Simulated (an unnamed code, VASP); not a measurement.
**KNb3O: VASP beside the unnamed code**

File INCAR:

```
SYSTEM = KNb3O
  PREC = Accurate
  ENCUT = 600
  EDIFF = 1E-7
  ISMEAR = 0
  SIGMA = 0.1
  LREAL = .FALSE.
  LASPH = .TRUE.
  NELM = 100
  ALGO = Normal
  ISIF = 3
  LWAVE = .FALSE.
  LCHARG = .FALSE.
  GGA = PE
  IBRION = 2
  NSW = 90
  EDIFFG = -0.04
```

The input KPOINTS:

```
regular mesh
0
G
  4 4 4
  0 0 0
```

The input POSCAR:

```
KNb3O
1.0
    4.0653155700      0.0000000000      0.0000000000
    0.0000000000      4.0653155700      0.0000000000
    0.0000000000      0.0000000000      6.9094865600
K Nb O
1 3 1
Direct
    0.5000000000      0.5000000000      0.5000000000
    0.5000000000      0.5000000000      0.0000000000
    0.0000000000      0.0000000000      0.8558533600
    0.0000000000      0.0000000000      0.1441466400
    0.0000000000      0.0000000000      0.5000000000
```

Input for the unnamed code:

```yaml
crystal:
  lattice:
    - [4.06531557, 0.0, 0.0]
    - [0.0, 4.06531557, 0.0]
    - [0.0, 0.0, 6.90948656]
  atoms:
    - { symbol: K, position: [0.5, 0.5, 0.5] }
    - { symbol: Nb, position: [0.5, 0.5, 0.0] }
    - { symbol: Nb, position: [0.0, 0.0, 0.85585336] }
    - { symbol: Nb, position: [0.0, 0.0, 0.14414664] }
    - { symbol: O, position: [0.0, 0.0, 0.5] }
basis:
  ecutwfc: 420
kpoints:
  mp_grid: { grid: [4, 4, 4] }
hamiltonian:
  xc: pbe
scf:
  occupations: { method: gaussian, width: 0.1 }
  lower_state_search: "off"
output:
  forces: true
  stress: true
  eigenvalues: true
relax:
  adjacent_minimum: "off"
  f_tol: 0.04
  max_steps: 70
  cell: { stress_tol: 0.4 }
```

Alike in both runs: task relaxation of cell and atoms; functional PBE; k mesh 4 × 4 × 4; occupations gaussian, width 0.1 eV; no spin polarisation.

|  | VASP | unnamed code |
| --- | --- | --- |
| version | VASP 6.6.1 | unnamed code |
| potentials or method | VASP PAW PBE potentials, release 64 (K_sv, Nb_sv, O), cutoff 600 eV | scalar-relativistic, plane waves, PAW |
| valence electrons in the cell | 54 | 54 |

|  | VASP | unnamed code | unnamed code less VASP |
| --- | --- | --- | --- |
| gap on the k mesh at the Fermi level, each at its own relaxed structure (eV) | none | none | - |
| relaxed volume (Å³/atom) | 17.99 | 18.00 | +0.011 |
| relaxed length of the cell vector where the two differ most in proportion (Å) | 7.154 | 7.155 | +0.0016 |

A gap of «none» marks a metal or a gap that the smearing closes.

The k mesh is coarse, so the values compare programs but aren't converged. Noted on VASP's run: the volume moved by over 15 %.

Run times:

|  | VASP | unnamed code |
| --- | --- | --- |
| wall time | not given | 19 s |
| run on | 1 core | 1 thread |
| processor | AMD EPYC 7R13 | Intel Xeon 6975P-C (Granite Rapids) |
| launch command | `mpirun -np 1 vasp_std > vasp.out` | `dft run input.yaml --threads 1 --pin off --max-ram 2560MiB --backend cpu --events-out ev --progress --plain --runs-dir out` |

Each time is that of a single run on a shared host, so it is rough. The unnamed code's time covers its whole relaxation, of 8 steps. The unnamed code was a development build.
